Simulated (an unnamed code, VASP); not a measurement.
**One calculation of CuAg4Au7, two programs**

The input INCAR:

```
SYSTEM = CuAg4Au7
PREC = Accurate
ENCUT = 520
EDIFF = 1E-6
ISMEAR = 0
SIGMA = 0.1
LREAL = .FALSE.
LASPH = .TRUE.
NELM = 80
ALGO = Fast
ISIF = 2
LWAVE = .FALSE.
LCHARG = .FALSE.
GGA = PE
NBANDS = 78
KPAR = 2
```

File KPOINTS:

```
Automatic mesh
0
G
  7 7 5
  0 0 0
```

File POSCAR:

```
CuAg4Au7
1.0
   -4.1606670000     -4.1986160000      0.0084960000
   -0.0063400000      4.1964400000      4.2003690000
   -3.9720720000      4.0157510000     -4.0140720000
Cu Ag Au
1 4 7
Direct
    0.3328079236      0.6666467877      0.6661409870
    0.8327994535      0.1666674054      0.6661415741
    0.3328515077      0.1666659465      0.6661394862
    0.0013982342      0.5007219170      0.9962399957
    0.6642014554      0.8325548946      0.3360430539
    0.4955708639      0.9936603461      0.9932880900
    0.0007096772      0.0007269003      0.0040055139
    0.6649347659      0.3325708548      0.3282834087
    0.1700844447      0.3396850963      0.3390113624
    0.4948286601      0.5039365621      0.9885190202
    0.8328191735      0.6666137457      0.6661392148
    0.1708439968      0.8293478270      0.3437722467
```

Input for the unnamed code:

```yaml
crystal:
  lattice:
    - [-4.160667, -4.198616, 0.008496]
    - [-0.00634, 4.19644, 4.200369]
    - [-3.972072, 4.015751, -4.014072]
  atoms:
    - { symbol: Cu, position: [0.3328079236, 0.6666467877, 0.666140987] }
    - { symbol: Ag, position: [0.8327994535, 0.1666674054, 0.6661415741] }
    - { symbol: Ag, position: [0.3328515077, 0.1666659465, 0.6661394862] }
    - { symbol: Ag, position: [0.0013982342, 0.500721917, 0.9962399957] }
    - { symbol: Ag, position: [0.6642014554, 0.8325548946, 0.3360430539] }
    - { symbol: Au, position: [0.4955708639, 0.9936603461, 0.99328809] }
    - { symbol: Au, position: [0.0007096772, 0.0007269003, 0.0040055139] }
    - { symbol: Au, position: [0.6649347659, 0.3325708548, 0.3282834087] }
    - { symbol: Au, position: [0.1700844447, 0.3396850963, 0.3390113624] }
    - { symbol: Au, position: [0.4948286601, 0.5039365621, 0.9885190202] }
    - { symbol: Au, position: [0.8328191735, 0.6666137457, 0.6661392148] }
    - { symbol: Au, position: [0.1708439968, 0.829347827, 0.3437722467] }
basis:
  ecutwfc: 420
kpoints:
  mp_grid: { grid: [7, 7, 5] }
hamiltonian:
  xc: pbe
scf:
  occupations: { method: gaussian, width: 0.1 }
  n_extra_bands: 8
output:
  forces: true
  stress: true
  eigenvalues: true
  populations: true
  dos:
    method: { smearing: { sigma: 0.1, scheme: gaussian } }
    projected: true
    de: 0.02
  write_density: true
  write_potential: true
  elf: true
  volumetric_format: npy
```

Alike in both runs: task single point; functional PBE; k mesh 7 × 7 × 5; occupations gaussian, width 0.1 eV; no spin polarisation.

|  | VASP | unnamed code |
| --- | --- | --- |
| version | VASP 6.6.1 | unnamed code |
| potentials or method | VASP PAW PBE potentials, release 64 (Cu, Ag, Au) | scalar-relativistic, plane waves, PAW |
| plane-wave cutoff (eV) | 520 | 420 |
| valence electrons in the cell | 132 | 228 |

The unnamed code gave:

```
gap on the k mesh at the Fermi level (eV)                     : none
pressure (GPa)                                                : -0.5
traceless stress, the component that is largest in VASP (GPa) : -0.78
rms of the force components (eV/Å)                            : 0.019
```

Task: What did VASP give for the same quantities?

Result: gap on the k mesh at the Fermi level (eV): none; pressure (GPa): -0.5; traceless stress, the component that is largest in VASP (GPa): -0.77; rms of the force components (eV/Å): 0.018.

Atom by atom the forces differ by 0.002 eV/Å (rms over components). A gap of «none» marks a metal or a gap that the smearing closes. With one functional, cell and mesh, what is left measures potentials, basis and numerics. VASP's potentials hold 132 valence electrons a cell and the unnamed code's 228, so a difference there can come from the potentials and not from the codes.

Neither program's run includes spin-orbit coupling.

Cost of the runs:

|  | unnamed code | VASP |
| --- | --- | --- |
| wall time | 66 s | not given |
| run on | 4 threads | 2 cores (one MPI rank each) |
| processor | Intel Xeon 6975P-C (Granite Rapids) | AMD EPYC 9R45 (Zen 5) |
| launch command | `dft run input.yaml --threads 4 --pin off --max-ram 9216MiB --backend cpu --events-out ev --progress --plain --runs-dir out` | `mpirun -np 2 vasp_std > vasp.out` |

Each time is that of a single run on a shared host, so it is rough. A run may also have computed things that aren't shown. The unnamed code was a development build. These times show the scale of the cost.
